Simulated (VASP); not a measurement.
Input of a VASP 6.6.1 run:

The input POSCAR:

```
BiTe
1.0
    2.4227077728      1.3987509848      3.3172919545
   -2.4227077728      1.3987509848      3.3172919545
    0.0000000000     -2.7975019696      3.3172919545
Bi Te
1 1
Direct
    0.5000000000      0.5000000000      0.5000000000
    0.0000000000      0.0000000000      0.0000000000
```

Contents of INCAR.step1:

```
SYSTEM = BiTe
ALGO = Normal
EDIFF = 1E-5
ENCUT = 520
GGA = PE
ISIF = 2
ISMEAR = -1
LASPH = .TRUE.
LCHARG = .FALSE.
LREAL = .FALSE.
LWAVE = .TRUE.
NBANDS = 18
NELM = 60
PREC = Accurate
SIGMA = 0.05
```

File INCAR.step2:

```
SYSTEM = BiTe
AEXX = 0.25
ALGO = Normal
EDIFF = 1E-6
ENCUT = 520
GGA = PE
HFSCREEN = 0.2078699
ISIF = 2
ISMEAR = -1
ISTART = 1
LASPH = .TRUE.
LCHARG = .FALSE.
LHFCALC = .TRUE.
LREAL = .FALSE.
LWAVE = .FALSE.
NBANDS = 18
NELM = 60
PREC = Accurate
PRECFOCK = Normal
SIGMA = 0.05
```

Contents of KPOINTS:

```
k-points
0
G
  4 4 4
  0 0 0
```

Potentials or basis: VASP PAW PBE potentials, release 64 (Bi_d, Te).

Run with:

```sh
$ cat potpaw_PBE.64/Bi_d/POTCAR potpaw_PBE.64/Te/POTCAR > POTCAR
$ cp INCAR.step1 INCAR
$ mpirun -np 1 vasp_std > vasp.out
$ cp INCAR.step2 INCAR
$ mpirun -np 1 vasp_std > vasp.out
```

(1) Estimate the pressure.

(2) Estimate the band gap on the k mesh.

Answers

(1) -2.0 GPa.

(2) zero (an odd number of electrons rules out a gap without spin polarisation).

Caveat: the k points lie up to 0.41 Å⁻¹ apart, too coarse for converged energies and pressures of a metal; the PAW data sets were made with another functional, which shifts forces and pressure a little; spin-orbit coupling is left out, which moves the levels of the heavy elements; an odd number of electrons without spin polarisation forces a metal; a magnetic or distorted state may lie lower.

Timing: the VASP run behind this (2 atoms in its input) took 16 min on one MPI rank of Intel Xeon 8481C. The host was shared, so the time is rough.
